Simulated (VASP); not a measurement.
Here is a VASP 6.6.1 calculation.

The input INCAR:

```
ALGO = Normal
EDIFF = 1E-7
EDIFFG = -0.01
ENCUT = 450
GGA = CA
GGA_COMPAT = F
IBRION = 2
ISIF = 2
ISMEAR = -1
LASPH = T
LCHARG = F
LREAL = F
LWAVE = F
NELM = 120
NELMIN = 4
NSW = 80
PREC = Accurate
SIGMA = 0.1
```

Contents of KPOINTS:

```
k-points
0
Gamma
  3 3 3
```

Contents of POSCAR:

```
BaSr3
1.0
    0.0000000000      4.8750300000      4.8750300000
    4.8750300000      0.0000000000      4.8750300000
    4.8750300000      4.8750300000      0.0000000000
Ba Sr
1 3
Direct
    0.0000000000      0.0000000000      0.0000000000
    0.2500000000      0.2500000000      0.2500000000
    0.7500000000      0.7500000000      0.7500000000
    0.5000000000      0.5000000000      0.5000000000
```

Potentials or basis: VASP PAW LDA potentials, release 64 (Ba_sv, Sr_sv).

Command:

```sh
$ cat potpaw_LDA.64/Ba_sv/POTCAR potpaw_LDA.64/Sr_sv/POTCAR > POTCAR
$ mpirun -np 1 vasp_std > vasp.out
```

Problem. Predict the band gap on the k mesh.

Solution. Zero (filled and empty bands touch).

Final structure:
```cif
data_structure
_symmetry_space_group_name_H-M 'P 1'
_symmetry_Int_Tables_number 1
_cell_length_a 6.8943
_cell_length_b 6.8943
_cell_length_c 6.8943
_cell_angle_alpha 60.000
_cell_angle_beta 60.000
_cell_angle_gamma 60.000
_cell_volume 231.72
loop_
_atom_site_label
_atom_site_type_symbol
_atom_site_fract_x
_atom_site_fract_y
_atom_site_fract_z
_atom_site_occupancy
Ba1 Ba 0.00000 0.00000 0.00000 1
Sr1 Sr 0.25000 0.25000 0.25000 1
Sr2 Sr 0.75000 0.75000 0.75000 1
Sr3 Sr 0.50000 0.50000 0.50000 1
```

Caveat: the k points lie up to 0.37 Å⁻¹ apart; the relaxation stopped at its first step, so nothing moved; spin-orbit coupling is left out, which moves the levels of the heavy elements.

Cost: the LDA relaxation behind this (4 atoms in its input) took 13 s (wall time) on one MPI rank of Intel Xeon 8481C. The host was shared, so the time is rough.
